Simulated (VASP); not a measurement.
## Mo: single point with PBEsol

Mo, a slab with vacuum:

```
Mo
1.0
     3.18319    0.00000    0.00000
     0.00000    3.18319    0.00000
     0.00000    0.00000   25.65485
Mo
4
Direct
  0.00000 0.00000 0.57489
  0.50000 0.50000 0.62939
  0.00000 0.00000 0.69451
  0.50000 0.50000 0.74521
```

| Property | Result |
| --- | --- |
| Program | VASP 6.6.1 |
| Task | single point |
| Functional | PBEsol |
| Potentials or basis | VASP PAW PBE potentials, release 64 (Mo_sv) |
| Cutoff | 400 eV |
| k mesh | 10 × 10 × 1 |
| Occupations | methfessel-paxton, width 0.1 eV |
| Spin | no spin polarisation |
| Dipole correction | yes |
| Further INCAR settings | ALGO = Normal; EDIFF = 1e-06; NBANDS = 36; NELMDL = -8 |

```
Largest force          : 1.037 eV/Å
Band gap on the k mesh : zero (bands 28 and 29 overlap by 1.63 eV)
```

Forces on the atoms (eV/Å):
```
Mo   0.000  0.000  1.037
Mo   0.000  0.000 -0.964
Mo   0.000  0.000 -0.052
Mo   0.000  0.000 -0.020
```

Levels at points of the mesh, in eV from the Fermi level:
| k point | band 25 | band 26 | band 27 | band 28 | band 29 | band 30 | band 31 | band 32 |
| --- | --- | --- | --- | --- | --- | --- | --- | --- |
| (0.00, 0.00, 0.00) | -0.83 | -0.27 | -0.27 | -0.24 | -0.05 | -0.04 | 0.16 | 0.83 |
| (0.50, 0.00, 0.00) | -1.03 | -0.97 | -0.09 | -0.07 | 1.03 | 1.29 | 1.67 | 1.86 |
| (0.50, 0.50, 0.00) | -1.06 | -1.06 | 1.40 | 1.46 | 1.46 | 1.52 | 2.12 | 2.35 |

It took 3.7 min on 1 thread of Intel Xeon 8481C, with other jobs on the host, peak memory 0.35 GiB.

Caveat: the PAW data sets were made with another functional, which shifts forces and pressure a little.
